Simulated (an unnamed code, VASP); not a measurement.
# One calculation of BP, two programs

```
CELL_PARAMETERS angstrom
0.01985 2.26900 2.26900
2.28885 0.00000 2.28885
2.26900 2.26900 0.01985
ATOMIC_POSITIONS crystal
B 0.00000 0.00000 0.00000
P 0.75000 0.75000 0.75000
```

Change from the starting cell: strain +0.0175 x Voigt [0, 0, 0, 0, 1, 0], atoms carried along.

Alike in both runs: task single point; functional PBE; k mesh 10 × 10 × 10; occupations gaussian, width 0.05 eV; no spin polarisation.

|  | VASP | unnamed code |
| --- | --- | --- |
| version | VASP 6.6.1 | unnamed code |
| potentials or method | VASP PAW PBE potentials, release 64 (B, P), cutoff 520 eV | scalar-relativistic, plane waves, PAW |
| valence electrons in the cell | 8 | 8 |

```tsv
	VASP	unnamed code	unnamed code less VASP
gap on the k mesh at the Fermi level (eV)	1.20	1.20	+0.005
least direct gap on the mesh (eV)	3.20	3.20	+0.004
pressure (GPa)	1.0	1.2	+0.23
traceless stress, the component that is largest in VASP (GPa)	-3.62	-3.61	+0.004
rms of the force components (eV/Å)	0.074	0.075	+0.0008
```

Atom by atom the forces differ by 0.001 eV/Å (rms over components). With one functional, cell and mesh, what is left measures potentials, basis and numerics.

Time and hardware:

|  | VASP | unnamed code |
| --- | --- | --- |
| wall time | not given | 3.1 s |
| run on | 1 core | 1 thread |
| processor | AMD EPYC 7R13 | Arm Neoverse V2 |
| launch command | `mpirun -np 1 vasp_std > vasp.out` | `dft run input.yaml --threads 1 --pin off --max-ram 2560MiB --backend cpu --events-out ev --progress --plain --runs-dir out` |

Each run was timed once on a shared host, so it is rough. A run may also have computed things that aren't shown. The unnamed code was a development build. These times show the scale of the cost.
